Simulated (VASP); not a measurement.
# Ru2C (F-43m) in VASP: further runs

The runs below take Ru2C through relaxation of cell and atoms, with PBE.

All numbers are computed with VASP 6.6.1; they aren't measurements. Logs are shortened: lines on timing, memory, paths and dates and some standing lists are left out, and cuts for length are marked.

## (1) The cell of the first run

It takes space group F-43m (No. 216, cubic). The conventional cell has a = 5.530 Å, b = 5.530 Å, c = 5.530 Å, α = 90.00°, β = 90.00°, γ = 90.00°. Within 3.2 Å of Ru (site symmetry -43m) lie 4 Ru at 2.39 Å and 4 C at 2.39 Å. Within 3.2 Å of Ru (site symmetry -43m) lie 4 Ru at 2.39 Å and 6 C at 2.76 Å. Within 3.2 Å of C (site symmetry -43m) lie 10 Ru at 2.39 to 2.76 Å.

The cell was generated, and may not be a known phase.

## (2) Relaxation of cell and atoms, PBE

Contents of INCAR:

```
SYSTEM = Ru2C
ALGO = Normal ; EDIFF = 1E-7
EDIFFG = -0.08 ; ENCUT = 600
GGA = PE ; GGA_COMPAT = .False.
IBRION = 2 ; ISIF = 3
ISMEAR = 0 ; LASPH = .True.
LCHARG = .False. ; LREAL = .False.
LWAVE = .False. ; NELM = 120
NELMIN = 4 ; NSW = 36
PREC = Accurate ; SIGMA = 0.2
```

Contents of KPOINTS:

```
k-points
0
Gamma
  6 6 6
  0 0 0
```

Contents of POSCAR:

```
Ru2C
1.0
    0.0000000000      2.7649589300      2.7649589300
    2.7649589300      0.0000000000      2.7649589300
    2.7649589300      2.7649589300      0.0000000000
Ru C
2 1
Direct
    0.0000000000      0.0000000000      0.0000000000
    0.2500000000      0.2500000000      0.2500000000
    0.7500000000      0.7500000000      0.7500000000
```

Potentials or basis: VASP PAW PBE potentials, release 64 (Ru_pv, C).

Launch:

```console
$ cat potpaw_PBE.64/Ru_pv/POTCAR potpaw_PBE.64/C/POTCAR > POTCAR
$ mpirun -np 1 vasp_std > vasp.out
```

OUTCAR:

```text
SYSTEM = Ru2C
   EDIFF = 1E-7
   EDIFFG = -0.08
   ENCUT = 600
   GGA = PE
   IBRION = 2
   ISIF = 3
   ISMEAR = 0
   LASPH = .True.
   LREAL = .False.
   NELM = 120
   NELMIN = 4
   NSW = 36
   PREC = Accurate

 ion  position               nearest neighbor table
   1  0.000  0.000  0.000-   3 2.39   3 2.39   3 2.39   2 2.39   3 2.39   2 2.39   2 2.39   2 2.39

   2  0.250  0.250  0.250-   1 2.39   1 2.39   1 2.39   1 2.39
   3  0.750  0.750  0.750-   1 2.39   1 2.39   1 2.39   1 2.39

  LATTYP: Found a face centered cubic cell.
 ALAT       =     5.5299178600

  Lattice vectors:

 A1 = (   0.0000000000,   2.7649589300,   2.7649589300)
 A2 = (   2.7649589300,   0.0000000000,   2.7649589300)
 A3 = (   2.7649589300,   2.7649589300,   0.0000000000)

Analysis of symmetry for initial positions (statically):
=====================================================================
 Subroutine PRICEL returns:
 Original cell was already a primitive cell.

 Routine SETGRP: Setting up the symmetry group for a
 face centered cubic supercell.

 Subroutine GETGRP returns: Found 24 space group operations
 (whereof 24 operations were pure point group operations)
 out of a pool of 48 trial point group operations.

The static configuration has the point symmetry T_d .

Analysis of symmetry for dynamics (positions and initial velocities):
=====================================================================
 Subroutine PRICEL returns:
 Original cell was already a primitive cell.

 Routine SETGRP: Setting up the symmetry group for a
 face centered cubic supercell.

 Subroutine GETGRP returns: Found 24 space group operations
 (whereof 24 operations were pure point group operations)
 out of a pool of 48 trial point group operations.

The dynamic configuration has the point symmetry T_d .

 Subroutine INISYM returns: Found 24 space group operations
 (whereof 24 operations are pure point group operations),
 and found     1 'primitive' translations

----------------------------------------------------------------------------------------

                                     Primitive cell

  volume of cell :      42.2762

  direct lattice vectors                    reciprocal lattice vectors
     0.000000000  2.764958930  2.764958930    -0.180834512  0.180834512  0.180834512
     2.764958930  0.000000000  2.764958930     0.180834512 -0.180834512  0.180834512
     2.764958930  2.764958930  0.000000000     0.180834512  0.180834512 -0.180834512

  length of vectors
     3.910242418  3.910242418  3.910242418     0.313214563  0.313214563  0.313214563

  position of ions in fractional coordinates (direct lattice)
     0.000000000  0.000000000  0.000000000
     0.250000000  0.250000000  0.250000000
     0.750000000  0.750000000  0.750000000

  ion indices of the primitive-cell ions
   primitive index   ion index
                 1           1
                 2           2
                 3           3

----------------------------------------------------------------------------------------

 KPOINTS: k-points

Automatic generation of k-mesh.
 Grid dimensions read from file:
 generate k-points for:    6    6    6

 Generating k-lattice:

  Cartesian coordinates                     Fractional coordinates (reciprocal lattice)
    -0.030139085  0.030139085  0.030139085     0.166666667  0.000000000  0.000000000
     0.030139085 -0.030139085  0.030139085     0.000000000  0.166666667  0.000000000
     0.030139085  0.030139085 -0.030139085     0.000000000  0.000000000  0.166666667

  Length of vectors
     0.052202427  0.052202427  0.052202427

  Shift w.r.t. Gamma in fractional coordinates (k-lattice)
     0.000000000  0.000000000  0.000000000

 Subroutine IBZKPT returns following result:
 ===========================================

 Found     16 irreducible k-points:

 Following reciprocal coordinates:
            Coordinates               Weight
  0.000000  0.000000  0.000000      1.000000
  0.166667  0.000000  0.000000      8.000000
  0.333333  0.000000  0.000000      8.000000
  0.500000  0.000000  0.000000      4.000000
  0.166667  0.166667  0.000000      6.000000
  0.333333  0.166667  0.000000     24.000000
[... 8 lines left out ...]
 -0.333333  0.333333  0.166667     24.000000
 -0.333333  0.500000  0.166667     12.000000
   k-points           NKPTS =     16   k-points in BZ     NKDIM =     16   number of bands    NBANDS=     20
   number of dos      NEDOS =    301   number of ions     NIONS =      3
   total plane-waves  NPLWV =  32768
   dimension x,y,z NGX =    32 NGY =   32 NGZ =   32
   dimension x,y,z NGXF=    64 NGYF=   64 NGZF=   64
   ions per type =               2   1
   NGX,Y,Z   is equivalent  to a cutoff of  13.60, 13.60, 13.60 a.u.
   NGXF,Y,Z  is equivalent  to a cutoff of  27.21, 27.21, 27.21 a.u.
 SYSTEM =  Ru2C
   PREC   = accura    normal or accurate (medium, high low for compatibility)
   ISTART =      0    job   : 0-new  1-cont  2-samecut
   ICHARG =      2    charge: 1-file 2-atom 10-const
   ISPIN  =      1    spin polarized calculation?
   LNONCOLLINEAR =      F non collinear calculations
   LSORBIT =      F    spin-orbit coupling
   LASPH  =      T    aspherical Exc in radial PAW
   ENCUT  =  600.0 eV  44.10 Ry    6.64 a.u.   7.81  7.81  7.81*2*pi/ulx,y,z
   NELM   =    120;   NELMIN=  4; NELMDL= -5     # of ELM steps
   EDIFF  = 0.1E-06   stopping-criterion for ELM
   LREAL  =      F    real-space projection
   EDIFFG = -.8E-01   stopping-criterion for IOM
   NSW    =     36    number of steps for IOM
   IBRION =      2    ionic relax: 0-MD 1-quasi-New 2-CG
   NFREE  =      1    steps in history (QN), initial steepest desc. (CG)
   ISIF   =      3    stress and relaxation
   ISYM   =      2    0-nonsym 1-usesym 2-fastsym
   POTIM  = 0.5000    time-step for ionic-motion
   TEBEG  =    0.0;   TEEND  =   0.0 temperature during run
   PSTRESS=    0.0 pullay stress
   NELECT =      32.0000    total number of electrons
   NUPDOWN=      -1.0000    fix difference up-down
   EMIN   =  10.00;   EMAX   =-10.00  energy-range for DOS
   EFERMI =   0.00;   METHOD = LEGACY
   ISMEAR =     0;   SIGMA  =   0.20  broadening in eV -4-tet -1-fermi 0-gaus
   EFERMI_NEDOS =   21; number of points for ismear=-14 and -15
   IALGO  =     38    algorithm
   IMIX   =      4    mixing-type and parameters
     AMIX     =   0.40;   BMIX     =  1.00
     AMIX_MAG =   1.60;   BMIX_MAG =  1.00
  volume/ion in A,a.u.               =      14.09        95.10
  Fermi-wavevector in a.u.,A,eV,Ry     =   1.491968  2.819410 30.286135  2.225968
  Thomas-Fermi vector in A             =   2.604556
   LORBIT       =      0    0 simple, 1 ext, 2 COOP (PROOUT), +10 PAW based schemes
   GGA     = PE    functional components
   LHFCALC =     F    Hartree Fock is set to
   AEXX    =    0.0000 exact exchange contribution
   IVDW    =     0    specifies the selected vdW correction
   LEPSILON=     F    determine dielectric tensor
   LRPA    =     F    only Hartree local field effects (RPA)
 conjugate gradient relaxation of ions
 non-spin polarized calculation
 Gauss-broadening in eV      SIGMA  =   0.20
  energy-cutoff  :      600.00
  volume of cell :       42.28
 maximum number of plane-waves:      1420
   NGX = 15   NGY = 15   NGZ = 15

--------------------------------------- Ionic step        1  -------------------------------------------

 number of electron      32.0000004 magnetization

 Free energy of the ion-electron system (eV)
  ---------------------------------------------------
  ext. energy  EPLUGINS =         0.00000000
  ---------------------------------------------------
  free energy    TOTEN  =       -23.38703345 eV

  energy without entropy =      -23.33516075  energy(sigma->0) =      -23.36109710

------------------------ aborting loop because EDIFF is reached ----------------------------------------

  FORCE on cell =-STRESS in cart. coord.  units (eV):
  Direction    XX          YY          ZZ          XY          YZ          ZX
  --------------------------------------------------------------------------------------
  -------------------------------------------------------------------------------------
  Total       -2.7216699     -2.7216699     -2.7216699      0.0000000      0.0000000      0.0000000
  in kB     -103.1454266   -103.1454266   -103.1454266      0.0000000      0.0000000      0.0000000
  external PRESSURE =    -103.1454266 kB  Pullay stress =       0.0000000 kB
[... 22 lines left out ...]
  energy  without entropy=      -23.3351607538  energy(sigma->0) =      -23.36109710

--------------------------------------- Ionic step        2  -------------------------------------------

 number of electron      32.0000001 magnetization

 E-fermi :  11.0322     XC(G=0): -13.0615

 val. band max:       11.0125607856   @ k =   0.5000   0.1667   0.0000
 cond. band min:      11.0712296010   @ k =  -0.3333   0.3333   0.1667
 fundamental gap:      0.0586688154
 Fermi energy:        11.0321863336

 k-point     1 :       0.0000    0.0000    0.0000
  band No.  band energies     occupation
      1     -33.1371      2.00000
      2     -33.1371      2.00000
      3     -33.1371      2.00000
      4     -31.9612      2.00000
      5     -31.9612      2.00000
      6     -31.9612      2.00000
[... 12 lines left out ...]
     19      13.7792      0.00000
[... 378 lines left out ...]
  energy  without entropy=      -23.1621353318  energy(sigma->0) =      -23.18785099

--------------------------------------- Ionic step        3  -------------------------------------------

 number of electron      32.0000001 magnetization

 Free energy of the ion-electron system (eV)
  ---------------------------------------------------
  ext. energy  EPLUGINS =         0.00000000
  ---------------------------------------------------
  free energy    TOTEN  =       -23.45422343 eV

  energy without entropy =      -23.40292704  energy(sigma->0) =      -23.42857524

 E-fermi :   9.6428     XC(G=0): -12.5658

 val. band max:        9.6009076745   @ k =   0.5000   0.1667   0.0000
 cond. band min:       9.7095035542   @ k =  -0.3333   0.3333   0.1667
 fundamental gap:      0.1085958797
 Fermi energy:         9.6428089785

 k-point     1 :       0.0000    0.0000    0.0000
  band No.  band energies     occupation
      1     -34.1914      2.00000
      2     -34.1914      2.00000
      3     -34.1914      2.00000
      4     -33.2542      2.00000
      5     -33.2542      2.00000
      6     -33.2542      2.00000
[... 12 lines left out ...]
     19      12.2164      0.00000
[... 374 lines left out ...]
  FREE ENERGIE OF THE ION-ELECTRON SYSTEM (eV)
  ---------------------------------------------------
  free  energy   TOTEN  =       -23.4542234325 eV

  energy  without entropy=      -23.4029270406  energy(sigma->0) =      -23.42857524

 reached required accuracy - stopping structural energy minimisation
```

Wall time 50 s (1 thread of Intel Xeon 8481C, shared host); peak memory 0.19 GiB.

Results:

- Free energy: -23.4542 eV
- Relaxed volume: 13.45 Å³/atom
- Relaxed cell: a = 3.849 Å, b = 3.849 Å, c = 3.849 Å, α = 60.00°, β = 60.00°, γ = 60.00°
- Space group after relaxing (to 0.1 Å): F-43m (No. 216)
- Energy gained by relaxing: 22.4 meV/atom
- Ionic steps: 3
- Pressure after relaxing: -0.3 GPa
- Band gap on the k mesh: zero (bands 16 and 17 overlap by 1.77 eV)

The path:
```csv
step,energy change (eV),largest force (eV/Å),pressure (GPa),volume (Å³)
1,0.0000,0.0000,-10.31,42.28
2,0.1735,0.0000,25.20,36.96
3,-0.0672,0.0000,-0.30,40.34
```

Final structure:
```xyz
3
Lattice="0.0000 2.7220 2.7220 2.7220 0.0000 2.7220 2.7220 2.7220 0.0000" Properties=species:S:1:pos:R:3 pbc="T T T"
Ru    0.0000    0.0000    0.0000
Ru    1.3610    1.3610    1.3610
C     4.0830    4.0830    4.0830
```

## (3) Relaxation of cell and atoms, PBE

This run uses another cell than the first one, of 12.59 Å³/atom.

Contents of INCAR:

```
SYSTEM = Ru2C
ALGO     = Normal         ! electronic algorithm
EDIFF    = 1E-7           ! SCF threshold, eV
EDIFFG   = -0.08          ! ionic threshold
ENCUT    = 600            ! plane-wave cutoff, eV
GGA      = PE             ! functional
GGA_COMPAT= .False.      
IBRION   = 2              ! ionic algorithm
ISIF     = 3              ! what is computed and relaxed
ISMEAR   = 0              ! smearing method
LASPH    = .True.         ! aspherical terms in the spheres
LCHARG   = .False.        ! write CHGCAR
LREAL    = .False.        ! projectors in reciprocal space
LWAVE    = .False.        ! write WAVECAR
NELM     = 120            ! most SCF steps
NELMIN   = 4            
NSW      = 36             ! ionic steps
PREC     = Accurate       ! precision mode
SIGMA    = 0.2            ! smearing width, eV
```

KPOINTS is that of step 2.

Contents of POSCAR:

```
Ru2C
1.0
    0.0000000000      2.6629959800      2.6629959800
    2.6629959800      0.0000000000      2.6629959800
    2.6629959800      2.6629959800      0.0000000000
Ru C
2 1
Direct
    0.0000000000      0.0000000000      0.0000000000
    0.7500000000      0.7500000000      0.7500000000
    0.5000000000      0.5000000000      0.5000000000
```

Potentials or basis: VASP PAW PBE potentials, release 64 (Ru_pv, C).

Launch:

```console
$ cat potpaw_PBE.64/Ru_pv/POTCAR potpaw_PBE.64/C/POTCAR > POTCAR
$ mpirun -np 1 vasp_std > vasp.out
```

OUTCAR:

```text
SYSTEM = Ru2C
   EDIFF = 1E-7
   EDIFFG = -0.08
   ENCUT = 600
   GGA = PE
   IBRION = 2
   ISIF = 3
   ISMEAR = 0
   LASPH = .True.
   LREAL = .False.
   NELM = 120
   NELMIN = 4
   NSW = 36
   PREC = Accurate

 ion  position               nearest neighbor table
   1  0.000  0.000  0.000-   2 2.31   2 2.31   2 2.31   2 2.31   3 2.66   3 2.66   3 2.66   3 2.66
                             3 2.66   3 2.66
   2  0.750  0.750  0.750-   3 2.31   3 2.31   3 2.31   1 2.31   3 2.31   1 2.31   1 2.31   1 2.31

   3  0.500  0.500  0.500-   2 2.31   2 2.31   2 2.31   2 2.31   1 2.66   1 2.66   1 2.66   1 2.66
                             1 2.66   1 2.66

  LATTYP: Found a face centered cubic cell.
 ALAT       =     5.3259919600

  Lattice vectors:

 A1 = (   0.0000000000,   2.6629959800,   2.6629959800)
 A2 = (   2.6629959800,   0.0000000000,   2.6629959800)
 A3 = (   2.6629959800,   2.6629959800,   0.0000000000)

Analysis of symmetry for initial positions (statically):
=====================================================================
 Subroutine PRICEL returns:
 Original cell was already a primitive cell.

 Routine SETGRP: Setting up the symmetry group for a
 face centered cubic supercell.

 Subroutine GETGRP returns: Found 24 space group operations
 (whereof 24 operations were pure point group operations)
 out of a pool of 48 trial point group operations.

The static configuration has the point symmetry T_d .

[... 138 lines left out ...]
 Gauss-broadening in eV      SIGMA  =   0.20
  energy-cutoff  :      600.00
  volume of cell :       37.77
 maximum number of plane-waves:      1283
   NGX = 15   NGY = 15   NGZ = 15

--------------------------------------- Ionic step        1  -------------------------------------------

 number of electron      32.0000000 magnetization

 Free energy of the ion-electron system (eV)
  ---------------------------------------------------
  ext. energy  EPLUGINS =         0.00000000
  ---------------------------------------------------
  free energy    TOTEN  =       -23.31728359 eV

  energy without entropy =      -23.26603028  energy(sigma->0) =      -23.29165694

 E-fermi :  10.6794     XC(G=0): -12.9381

 val. band max:       10.6540925626   @ k =   0.5000   0.1667   0.0000
 cond. band min:      10.7257902673   @ k =  -0.3333   0.3333   0.1667
 fundamental gap:      0.0716977047
 Fermi energy:        10.6794196701

 k-point     1 :       0.0000    0.0000    0.0000
  band No.  band energies     occupation
      1     -33.4020      2.00000
      2     -33.4020      2.00000
      3     -33.4020      2.00000
      4     -32.2893      2.00000
      5     -32.2893      2.00000
      6     -32.2893      2.00000
[... 430 lines left out ...]
--------------------------------------- Ionic step        3  -------------------------------------------

 number of electron      32.0000006 magnetization

 Free energy of the ion-electron system (eV)
  ---------------------------------------------------
  ext. energy  EPLUGINS =         0.00000000
  ---------------------------------------------------
  free energy    TOTEN  =       -23.44956620 eV

  energy without entropy =      -23.39825617  energy(sigma->0) =      -23.42391118

 E-fermi :   9.6183     XC(G=0): -12.5568

 val. band max:        9.5760810670   @ k =   0.5000   0.1667   0.0000
 cond. band min:       9.6855052602   @ k =  -0.3333   0.3333   0.1667
 fundamental gap:      0.1094241932
 Fermi energy:         9.6183434345

 k-point     1 :       0.0000    0.0000    0.0000
  band No.  band energies     occupation
      1     -34.2099      2.00000
      2     -34.2099      2.00000
      3     -34.2099      2.00000
      4     -33.2767      2.00000
      5     -33.2767      2.00000
      6     -33.2767      2.00000
[... 387 lines left out ...]
  FREE ENERGIE OF THE ION-ELECTRON SYSTEM (eV)
  ---------------------------------------------------
  free  energy   TOTEN  =       -23.4495661990 eV

  energy  without entropy=      -23.3982561698  energy(sigma->0) =      -23.42391118

 reached required accuracy - stopping structural energy minimisation
```

OSZICAR:

```text
N       E                     dE             d eps       ncg     rms          rms(c)
DAV:   1     0.351609871208E+03    0.35161E+03   -0.20840E+04   640   0.188E+03
DAV:   2    -0.126126576003E+02   -0.36422E+03   -0.35240E+03   692   0.513E+02
DAV:   3    -0.246983407805E+02   -0.12086E+02   -0.11727E+02   748   0.922E+01
[... 37 lines left out ...]
DAV:   9    -0.234495652953E+02    0.16031E-05   -0.38036E-05   800   0.493E-02    0.137E-02
DAV:  10    -0.234495654453E+02   -0.15001E-06   -0.36061E-06   788   0.121E-02    0.668E-03
DAV:  11    -0.234495659627E+02   -0.51739E-06   -0.53139E-07   728   0.446E-03    0.160E-03
DAV:  12    -0.234495661128E+02   -0.15010E-06   -0.97066E-08   368   0.204E-03    0.107E-03
DAV:  13    -0.234495661990E+02   -0.86213E-07   -0.24684E-08   320   0.115E-03
   3 F= -.23449566E+02 E0= -.23423911E+02  d E =-.132283E+00
```

It took 89 s on 1 thread of Intel Xeon 8481C, shared host; peak memory 0.18 GiB.

What came out:

```
Free energy                           : -23.4496 eV
Relaxed volume                        : 13.47 Å³/atom
Relaxed cell                          : a = 3.852 Å, b = 3.852 Å, c = 3.852 Å, α = 60.00°, β = 60.00°, γ = 60.00°
Space group after relaxing (to 0.1 Å) : F-43m (No. 216)
Energy gained by relaxing             : 44.1 meV/atom
Ionic steps                           : 3
Pressure after relaxing               : -0.7 GPa
Band gap on the k mesh                : zero (bands 16 and 17 overlap by 1.77 eV)
```

The path:
| step | energy change (eV) | largest force (eV/Å) | pressure (GPa) | volume (Å³) |
| --- | --- | --- | --- | --- |
| 1 | 0.0000 | 0.0000 | 17.96 | 37.77 |
| 2 | 0.3395 | 0.0000 | -23.16 | 46.02 |
| 3 | -0.1323 | 0.0000 | -0.68 | 40.40 |

Final structure:
```yaml
crystal:
  lattice:
    - [0.00000, 2.72345, 2.72345]
    - [2.72345, 0.00000, 2.72345]
    - [2.72345, 2.72345, 0.00000]
  atoms:
    - { symbol: Ru, position: [0.00000, 0.00000, 0.00000] }
    - { symbol: Ru, position: [0.75000, 0.75000, 0.75000] }
    - { symbol: C, position: [0.50000, 0.50000, 0.50000] }
```

Levels at points of the mesh, in eV from the Fermi level:
```csv
k point,band 14,band 15,band 16,band 17,band 18,band 19
"(0.00, 0.00, 0.00)",-2.30,-2.30,0.73,1.17,1.17,2.57
"(0.50, 0.00, 0.00)",-0.79,-0.79,0.20,0.20,0.45,2.82
"(0.50, 0.50, 0.00)",-2.03,-1.91,-1.91,-0.70,0.99,1.14
```

The gap in the log of VASP goes by the Fermi energy; the results here count the filled bands.